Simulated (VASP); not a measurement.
A run of VASP 6.6.1 is set up as follows.

The input INCAR:

```
SYSTEM = TiAl3
PREC = Accurate
ENCUT = 500
EDIFF = 1E-6
ISMEAR = 0
SIGMA = 0.15
LREAL = .FALSE.
LASPH = .TRUE.
NELM = 120
ALGO = Normal
ISIF = 2
LWAVE = .FALSE.
LCHARG = .FALSE.
GGA = PS
NBANDS = 18
GGA_COMPAT = .FALSE.
```

File KPOINTS:

```
Automatic mesh
0
G
  18 10 10
  0 0 0
```

POSCAR

```
TiAl3
1.0
    2.7813912058      0.0000000000      0.0000000000
    0.0000000000      4.6710700323      0.0000000000
    0.0000000000      0.0000000000      4.8934030395
Ti Al
1 3
Direct
    0.0000000000      0.5000000000      0.1631682049
    0.5000000000      0.5000000000      0.6640465240
    0.5000000000      0.0000000000      0.3331101826
   -0.0152536640     -0.0090828026      0.8396740885
```

Potentials or basis: VASP PAW PBE potentials, release 64 (Ti_sv, Al).

Launch:

```bash
$ cat potpaw_PBE.64/Ti_sv/POTCAR potpaw_PBE.64/Al/POTCAR > POTCAR
$ mpirun -np 1 vasp_std > vasp.out
```

(1) What does it give for the band gap on the k mesh?

(2) What does it give for the pressure?

Answers

(1) zero (an odd number of electrons rules out a gap without spin polarisation).

(2) 0.1 GPa.

Caveat: the cell differs from its parent crystal (atom 4 (Al) moved -0.060 Å along Cartesian [1 1 0]); the PAW data sets were made with another functional, which shifts forces and pressure a little.

Timing: the PBEsol single point behind this (4 atoms in its input) took 7.7 min of wall time on one MPI rank of AMD EPYC 9R14 (Zen 4). The host was shared, so the time is rough.
